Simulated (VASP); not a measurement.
# SrTiO3 (Pm-3m) in VASP: further runs

The runs below take SrTiO3 through relaxation of cell and atoms, single point, with r2SCAN, PBEsol.

All numbers are computed with VASP 6.6.1; they aren't measurements. Logs are shortened: lines on timing, memory, paths and dates and some standing lists are left out, and cuts for length are marked.

### 1 The cell of the first run

It takes space group Pm-3m (No. 221, cubic). Conventional cell: a = 3.905 Å, b = 3.905 Å, c = 3.905 Å, α = 90.00°, β = 90.00°, γ = 90.00°. Sr (site symmetry m-3m) has 12 O at 2.76 Å and 8 Ti at 3.38 Å within 3.6 Å. Within 2.6 Å of Ti (site symmetry m-3m) lie 6 O at 1.95 Å. Within 2.6 Å of O (site symmetry 4/mmm) lie 2 Ti at 1.95 Å.

### 2 Relaxation of cell and atoms, r2SCAN

POSCAR

```
SrTiO3
1.0
    3.9052800000      0.0000000000      0.0000000000
    0.0000000000      3.9052800000      0.0000000000
    0.0000000000      0.0000000000      3.9052800000
Sr Ti O
1 1 3
Direct
    0.5000000000      0.5000000000      0.5000000000
    0.0000000000      0.0000000000      0.0000000000
    0.5000000000      0.0000000000      0.0000000000
    0.0000000000      0.5000000000      0.0000000000
    0.0000000000      0.0000000000      0.5000000000
```

INCAR.step1

```
PREC = Accurate ; ENCUT = 600
ISMEAR = 0 ; SIGMA = 0.02
LREAL = False ; LASPH = True
NELM = 100 ; GGA = PE
ALGO = Normal ; EDIFF = 1E-4
LWAVE = True ; LCHARG = False
```

INCAR.step2

```
PREC = Accurate ; ENCUT = 600
EDIFF = 1E-6 ; ISMEAR = 0
SIGMA = 0.02 ; LREAL = False
LASPH = True ; NELM = 100
ALGO = Normal ; ISIF = 3
LWAVE = False ; LCHARG = False
METAGGA = R2SCAN ; LMIXTAU = True
IBRION = 2 ; NSW = 100
EDIFFG = -0.005 ; ISTART = 1
```

KPOINTS

```
regular mesh
0
Gamma
  8 8 8
```

Potentials or basis: VASP PAW PBE potentials, release 64 (Sr_sv, Ti_sv, O).

Command:

```console
cat potpaw_PBE.64/Sr_sv/POTCAR potpaw_PBE.64/Ti_sv/POTCAR potpaw_PBE.64/O/POTCAR > POTCAR
cp INCAR.step1 INCAR
mpirun -np 1 vasp_std > vasp.out
cp INCAR.step2 INCAR
mpirun -np 1 vasp_std > vasp.out
```

OUTCAR:

```text
PREC = Accurate
   ENCUT = 600
   EDIFF = 1E-6
   ISMEAR = 0
   LREAL = False
   LASPH = True
   NELM = 100
   ISIF = 3
   METAGGA = R2SCAN
   IBRION = 2
   NSW = 100
   EDIFFG = -0.005
   ISTART = 1

 ion  position               nearest neighbor table
   1  0.500  0.500  0.500-   3 2.76   4 2.76   5 2.76   3 2.76   4 2.76   3 2.76   5 2.76   3 2.76
                             4 2.76   5 2.76   4 2.76   5 2.76   2 3.38   2 3.38   2 3.38   2 3.38
   2  0.000  0.000  0.000-   3 1.95   4 1.95   5 1.95   5 1.95   4 1.95   3 1.95   1 3.38   1 3.38
                             1 3.38   1 3.38   1 3.38   1 3.38   1 3.38   1 3.38
   3  0.500  0.000  0.000-   2 1.95   2 1.95   1 2.76   1 2.76   1 2.76   1 2.76
   4  0.000  0.500  0.000-   2 1.95   2 1.95   1 2.76   1 2.76   1 2.76   1 2.76
   5  0.000  0.000  0.500-   2 1.95   2 1.95   1 2.76   1 2.76   1 2.76   1 2.76

  LATTYP: Found a simple cubic cell.
 ALAT       =     3.9052800000

  Lattice vectors:

 A1 = (   3.9052800000,   0.0000000000,   0.0000000000)
 A2 = (   0.0000000000,   3.9052800000,   0.0000000000)
 A3 = (   0.0000000000,   0.0000000000,   3.9052800000)

Analysis of symmetry for initial positions (statically):
=====================================================================
 Subroutine PRICEL returns:
 Original cell was already a primitive cell.

 Routine SETGRP: Setting up the symmetry group for a
 simple cubic supercell.

 Subroutine GETGRP returns: Found 48 space group operations
 (whereof 48 operations were pure point group operations)
 out of a pool of 48 trial point group operations.

The static configuration has the point symmetry O_h .

Analysis of symmetry for dynamics (positions and initial velocities):
=====================================================================
 Subroutine PRICEL returns:
 Original cell was already a primitive cell.

 Routine SETGRP: Setting up the symmetry group for a
 simple cubic supercell.

 Subroutine GETGRP returns: Found 48 space group operations
 (whereof 48 operations were pure point group operations)
 out of a pool of 48 trial point group operations.

The dynamic configuration has the point symmetry O_h .

 Subroutine INISYM returns: Found 48 space group operations
 (whereof 48 operations are pure point group operations),
 and found     1 'primitive' translations

----------------------------------------------------------------------------------------
[... 107 lines left out ...]
   POTIM  = 0.5000    time-step for ionic-motion
   TEBEG  =    0.0;   TEEND  =   0.0 temperature during run
   PSTRESS=    0.0 pullay stress
   NELECT =      40.0000    total number of electrons
   NUPDOWN=      -1.0000    fix difference up-down
   EMIN   =  10.00;   EMAX   =-10.00  energy-range for DOS
   EFERMI =   0.00;   METHOD = LEGACY
   ISMEAR =     0;   SIGMA  =   0.02  broadening in eV -4-tet -1-fermi 0-gaus
   EFERMI_NEDOS =   21; number of points for ismear=-14 and -15
   IALGO  =     38    algorithm
   IMIX   =      4    mixing-type and parameters
     AMIX     =   0.40;   BMIX     =  1.00
     AMIX_MAG =   1.60;   BMIX_MAG =  1.00
  volume/ion in A,a.u.               =      11.91        80.39
  Fermi-wavevector in a.u.,A,eV,Ry     =   1.433648  2.709203 27.964703  2.055348
  Thomas-Fermi vector in A             =   2.553143
   LORBIT       =      0    0 simple, 1 ext, 2 COOP (PROOUT), +10 PAW based schemes
   METAGGA = R2SCAN    functional components
   LHFCALC =     F    Hartree Fock is set to
   AEXX    =    0.0000 exact exchange contribution
   IVDW    =     0    specifies the selected vdW correction
   LEPSILON=     F    determine dielectric tensor
   LRPA    =     F    only Hartree local field effects (RPA)
 conjugate gradient relaxation of ions
 non-spin polarized calculation
 Gauss-broadening in eV      SIGMA  =   0.02
  energy-cutoff  :      600.00
  volume of cell :       59.56
 maximum number of plane-waves:      2008
 NGX is ok and might be reduce to    32

--------------------------------------- Ionic step        1  -------------------------------------------

 number of electron      39.9999979 magnetization

 Free energy of the ion-electron system (eV)
  ---------------------------------------------------
  ext. energy  EPLUGINS =         0.00000000
  ---------------------------------------------------
  free energy    TOTEN  =       -63.33733861 eV

  energy without entropy =      -63.33733861  energy(sigma->0) =      -63.33733861

------------------------ aborting loop because EDIFF is reached ----------------------------------------

  FORCE on cell =-STRESS in cart. coord.  units (eV):
  Direction    XX          YY          ZZ          XY          YZ          ZX
  --------------------------------------------------------------------------------------
  -------------------------------------------------------------------------------------
  Total        0.3794179      0.3794179      0.3794179      0.0000000      0.0000000      0.0000000
  in kB       10.2063840     10.2063840     10.2063840      0.0000000      0.0000000      0.0000000
  external PRESSURE =      10.2063840 kB  Pullay stress =       0.0000000 kB
[... 65 lines left out ...]
--------------------------------------- Ionic step        3  -------------------------------------------

 number of electron      39.9999977 magnetization

 Free energy of the ion-electron system (eV)
  ---------------------------------------------------
  ext. energy  EPLUGINS =         0.00000000
  ---------------------------------------------------
  free energy    TOTEN  =       -63.33833661 eV

  energy without entropy =      -63.33833661  energy(sigma->0) =      -63.33833661

 E-fermi :   3.9375     XC(G=0): -11.9019

 val. band max:        3.8018012016   @ k =   0.5000   0.5000   0.5000
 cond. band min:       6.0675677227   @ k =   0.0000   0.0000   0.0000
 fundamental gap:      2.2657665211
 Fermi energy:         3.9374895710

 k-point     1 :       0.0000    0.0000    0.0000
  band No.  band energies     occupation
      1     -54.8950      2.00000
      2     -30.0885      2.00000
      3     -30.0885      2.00000
      4     -30.0884      2.00000
      5     -30.0837      2.00000
      6     -14.5964      2.00000
[... 637 lines left out ...]
     23       8.3472      0.00000
     24       9.8789      0.00000

 [... further k-points ...]

------------------------ aborting loop because EDIFF is reached ----------------------------------------

  FORCE on cell =-STRESS in cart. coord.  units (eV):
  Direction    XX          YY          ZZ          XY          YZ          ZX
  --------------------------------------------------------------------------------------
  -------------------------------------------------------------------------------------
  Total        0.0018889      0.0018889      0.0018889     -0.0000000      0.0000000     -0.0000000
  in kB        0.0505412      0.0505412      0.0505412     -0.0000000      0.0000000     -0.0000000
  external PRESSURE =       0.0505412 kB  Pullay stress =       0.0000000 kB
[... 20 lines left out ...]
  FREE ENERGIE OF THE ION-ELECTRON SYSTEM (eV)
  ---------------------------------------------------
  free  energy   TOTEN  =       -63.3383366084 eV

  energy  without entropy=      -63.3383366084  energy(sigma->0) =      -63.33833661

 reached required accuracy - stopping structural energy minimisation
```

OSZICAR.step1:

```text
N       E                     dE             d eps       ncg     rms          rms(c)
DAV:   1     0.467487954334E+03    0.46749E+03   -0.23073E+04  1680   0.200E+03
DAV:   2    -0.483584487285E+00   -0.46797E+03   -0.45962E+03  2032   0.517E+02
DAV:   3    -0.479505614218E+02   -0.47467E+02   -0.45002E+02  2064   0.154E+02
DAV:   4    -0.503206240525E+02   -0.23701E+01   -0.23688E+01  2752   0.317E+01
DAV:   5    -0.503656372545E+02   -0.45013E-01   -0.45011E-01  2296   0.379E+00    0.266E+01
DAV:   6    -0.401111510523E+02    0.10254E+02   -0.67011E+01  2544   0.755E+01    0.162E+01
DAV:   7    -0.401437844376E+02   -0.32633E-01   -0.87631E+00  2016   0.233E+01    0.106E+01
DAV:   8    -0.401915913188E+02   -0.47807E-01   -0.20752E+00  2168   0.156E+01    0.311E+00
DAV:   9    -0.400879021833E+02    0.10369E+00   -0.53966E-01  2000   0.743E+00    0.929E-01
DAV:  10    -0.400916471220E+02   -0.37449E-02   -0.11252E-01  2288   0.249E+00    0.808E-01
DAV:  11    -0.400840928503E+02    0.75543E-02   -0.68563E-02  2480   0.221E+00    0.208E-01
DAV:  12    -0.400837840724E+02    0.30878E-03   -0.30393E-03  1992   0.598E-01    0.915E-02
DAV:  13    -0.400837282449E+02    0.55827E-04   -0.39174E-04  1816   0.190E-01
   1 F= -.40083728E+02 E0= -.40083728E+02  d E =-.602033E-29
```

Run time: 2.6 min. Hardware: 1 thread of Intel Xeon 6975P-C (Granite Rapids), shared host; peak memory 0.24 GiB.

What came out:

| Item | Value |
| --- | --- |
| Free energy | -63.3383 eV |
| Relaxed volume | 11.98 Å³/atom |
| Relaxed cell | a = 3.912 Å, b = 3.912 Å, c = 3.912 Å, α = 90.00°, β = 90.00°, γ = 90.00° |
| Space group after relaxing (to 0.1 Å) | Pm-3m (No. 221) |
| Energy gained by relaxing | 0.2 meV/atom |
| Ionic steps | 3 |
| Pressure after relaxing | 0.0 GPa |
| Band gap on the k mesh | 2.27 eV (least direct gap 2.65 eV) |

Step by step:
```tsv
step	energy change (eV)	largest force (eV/Å)	pressure (GPa)	volume (Å³)
1	0.0000	0.0000	1.02	59.56
2	0.0001	0.0000	-1.05	60.22
3	-0.0010	0.0000	0.01	59.88
```

Final structure:
```cif
data_structure
_symmetry_space_group_name_H-M 'P 1'
_symmetry_Int_Tables_number 1
_cell_length_a 3.9122
_cell_length_b 3.9122
_cell_length_c 3.9122
_cell_angle_alpha 90.000
_cell_angle_beta 90.000
_cell_angle_gamma 90.000
_cell_volume 59.88
loop_
_atom_site_label
_atom_site_type_symbol
_atom_site_fract_x
_atom_site_fract_y
_atom_site_fract_z
_atom_site_occupancy
Sr1 Sr 0.50000 0.50000 0.50000 1
Ti1 Ti 0.00000 0.00000 0.00000 1
O1 O 0.50000 0.00000 0.00000 1
O2 O 0.00000 0.50000 0.00000 1
O3 O 0.00000 0.00000 0.50000 1
```

Caveat: the PAW data sets were made with another functional, which shifts forces and pressure a little. Zero-point motion and thermal expansion aren't in these numbers.

### 3 Single point, PBEsol

INCAR

```
ALGO = Normal ; EDIFF = 1E-6
ENCUT = 520 ; GGA = PS
ISIF = 2 ; ISMEAR = 0
ISYM = 0 ; LASPH = T
LCHARG = T ; LELF = T
LREAL = F ; LVHAR = T
LWAVE = F ; NBANDS = 28
NELM = 100 ; PREC = Accurate
SIGMA = 0.02
```

KPOINTS

```
k-points
0
Gamma
  8 8 8
```

POSCAR, as its differences from that of step 2:

```diff
@@ -2,5 +2,5 @@
 1.0
-    3.9052800000      0.0000000000      0.0000000000
-    0.0000000000      3.9052800000      0.0000000000
-    0.0000000000      0.0000000000      3.9052800000
+    3.9068462432      0.0000000000      0.0000000000
+    0.0000000000      3.9068462432      0.0000000000
+    0.0000000000      0.0000000000      3.9068462432
 Sr Ti O
```

Potentials or basis: VASP PAW PBE potentials, release 64 (Sr_sv, Ti_sv, O).

Command:

```console
cat potpaw_PBE.64/Sr_sv/POTCAR potpaw_PBE.64/Ti_sv/POTCAR potpaw_PBE.64/O/POTCAR > POTCAR
mpirun -np 1 vasp_std > vasp.out
```

Wall time 3.2 min (1 thread of Intel Xeon 6975P-C (Granite Rapids), shared host); peak memory 0.5 GiB.

Results (log left out):

```yaml
Free_energy: -42.0147 eV
Pressure: -1.5 GPa
Band_gap_on_the_k_mesh: 1.80 eV (least direct gap 2.16 eV)
```

Levels at points of the mesh, in eV from the valence-band top:
```
           k point  band 16  band 17  band 18  band 19  band 20  band 21  band 22  band 23  band 24  band 25
(0.00, 0.00, 0.00)    -1.18    -1.18    -0.36    -0.36    -0.36     1.80     1.80     1.80     4.32     4.32
(0.50, 0.00, 0.00)    -2.39    -2.39    -2.03    -0.74    -0.74     1.98     3.77     3.77     4.34     6.53
(0.00, 0.50, 0.00)    -2.39    -2.39    -2.03    -0.74    -0.74     1.98     3.77     3.77     4.34     6.53
(0.00, 0.00, 0.50)    -2.39    -2.39    -2.03    -0.74    -0.74     1.98     3.77     3.77     4.34     6.53
(0.50, 0.50, 0.00)    -2.90    -1.75    -1.59    -1.59    -0.09     3.78     3.78     4.23     5.30     7.84
(0.00, 0.50, 0.50)    -2.90    -1.75    -1.59    -1.59    -0.09     3.78     3.78     4.23     5.30     7.84
(0.50, 0.00, 0.50)    -2.90    -1.75    -1.59    -1.59    -0.09     3.78     3.78     4.23     5.30     7.84
(0.50, 0.50, 0.50)    -3.78    -3.78     0.00     0.00     0.00     4.46     4.46     4.46     6.86     6.86
```

Caveat: the PAW data sets were made with another functional, which shifts forces and pressure a little.
